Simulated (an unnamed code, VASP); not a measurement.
# Two plane-wave programs on Au

File INCAR:

```
SYSTEM = Au
PREC = Accurate ; ENCUT = 520
EDIFF = 1E-6 ; ISMEAR = 0
SIGMA = 0.15 ; LREAL = .False.
LASPH = .True. ; NELM = 100
ALGO = Fast ; ISIF = 2
LWAVE = .False. ; LCHARG = .False.
GGA = PS ; NBANDS = 18
```

The input KPOINTS:

```
regular mesh
0
Gamma
  18 18 10
  0 0 0
```

POSCAR

```
Au
1.0
    3.0449983310      0.0000000000      0.0000000000
   -1.5224991655      2.6370459091      0.0000000000
    0.0000000000      0.0000000000      5.1240000000
Au
2
Direct
    0.3333333333      0.6666666667      0.7500000000
    0.6666666667      0.3333333333      0.2500000000
```

Input for the unnamed code:

```yaml
crystal:
  lattice:
    - [3.044998331, 0.0, 0.0]
    - [-1.5224991655, 2.6370459091, 0.0]
    - [0.0, 0.0, 5.124]
  atoms:
    - { symbol: Au, position: [0.3333333333, 0.6666666667, 0.75] }
    - { symbol: Au, position: [0.6666666667, 0.3333333333, 0.25] }
basis:
  ecutwfc: 420
kpoints:
  mp_grid: { grid: [18, 18, 10] }
hamiltonian:
  xc: pbesol
scf:
  occupations: { method: gaussian, width: 0.15 }
output:
  forces: true
  stress: true
  eigenvalues: true
```

Change from the starting cell: strain +0.050 along x and y, +0.050 along z, atoms carried along.

Alike in both runs: task single point; functional PBEsol; k mesh 18 × 18 × 10; occupations gaussian, width 0.15 eV; no spin polarisation.

|  | VASP | unnamed code |
| --- | --- | --- |
| version | VASP 6.6.1 | unnamed code |
| potentials or method | VASP PAW PBE potentials, release 64 (Au) | scalar-relativistic, plane waves, PAW |
| plane-wave cutoff (eV) | 520 | 420 |
| valence electrons in the cell | 22 | 38 |

```csv
,VASP,unnamed code,unnamed code less VASP
gap on the k mesh at the Fermi level (eV),none,none,-
pressure (GPa),-18.8,-18.7,+0.10
"traceless stress, the component that is largest in VASP (GPa)",0.67,0.68,+0.015
```

VASP's potentials were made for PBE, not for PBEsol. A gap of «none» marks a metal or a gap that the smearing closes. VASP's potentials hold 22 valence electrons a cell and the unnamed code's 38, so a difference there can come from the potentials and not from the codes.

Neither program's run includes spin-orbit coupling.

Cost of the runs:

|  | unnamed code | VASP |
| --- | --- | --- |
| wall time | 8.4 s | not given |
| run on | 1 thread | 1 core |
| processor | Arm Neoverse V1 | AMD EPYC 7R13 (Zen 3) |
| launch command | `dft run input.yaml --threads 1 --pin off --max-ram 2560MiB --backend cpu --events-out ev --progress --plain --runs-dir out` | `mpirun -np 1 vasp_std > vasp.out` |

Each run was timed once on a shared host, so it is rough. A time includes anything else that the run computed. The unnamed code was a development build. These times show the scale of the cost.
